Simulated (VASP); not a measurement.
Wanted: the native input for a VASP 6.6.1 run.

```yaml
Task: single point
Functional: PBEsol
Potentials_or_basis: VASP PAW PBE potentials, release 64 (Co, Si)
Cutoff: 520 eV
k_mesh: 16 × 16 × 16
Occupations: gaussian, width 0.15 eV
Spin: no spin polarisation
Dipole_correction: no
Further_INCAR_settings: ALGO = Normal; EDIFF = 1e-06; NBANDS = 16
```

The structure of CoSi2 lies in POSCAR:

```
CoSi2
1.0
    0.0000000000      2.6562539720      2.6562539720
    2.6562539720      0.0000000000      2.6562539720
    2.6562539720      2.6562539720      0.0000000000
Co Si
1 2
Direct
    0.0000000000      0.0000000000      0.0000000000
    0.2735293766      0.2264706234      0.2735293766
    0.7735293766      0.7264706234      0.7735293766
```

This cell differs from its parent crystal: all Si atoms moved +0.125 Å, as atom 2 along Cartesian [0 1 0].

One way to write it, as run:

INCAR

```
SYSTEM = CoSi2
PREC = Accurate
ENCUT = 520
EDIFF = 1E-6
ISMEAR = 0
SIGMA = 0.15
LREAL = .FALSE.
LASPH = .TRUE.
NELM = 100
ALGO = Normal
ISIF = 2
LWAVE = .FALSE.
LCHARG = .FALSE.
GGA = PS
NBANDS = 16
```

KPOINTS

```
regular mesh
0
G
  16 16 16
  0 0 0
```

Potentials or basis: VASP PAW PBE potentials, release 64 (Co, Si).

The run is started by

```bash
$ cat potpaw_PBE.64/Co/POTCAR potpaw_PBE.64/Si/POTCAR > POTCAR
$ mpirun -np 1 vasp_std > vasp.out
```

It gave:

The pressure is 1.4 GPa, the largest force is 1.577 eV/Å and the band gap on the k mesh is zero (an odd number of electrons rules out a gap without spin polarisation).

Caveat: the cell differs from its parent crystal (all Si atoms moved +0.125 Å, as atom 2 along Cartesian [0 1 0]); the PAW data sets were made with another functional, which shifts forces and pressure a little; the run has no spin polarisation.

It took 4.3 min on 1 thread of Intel Xeon 8259CL, on a shared host, peak memory 0.32 GiB.
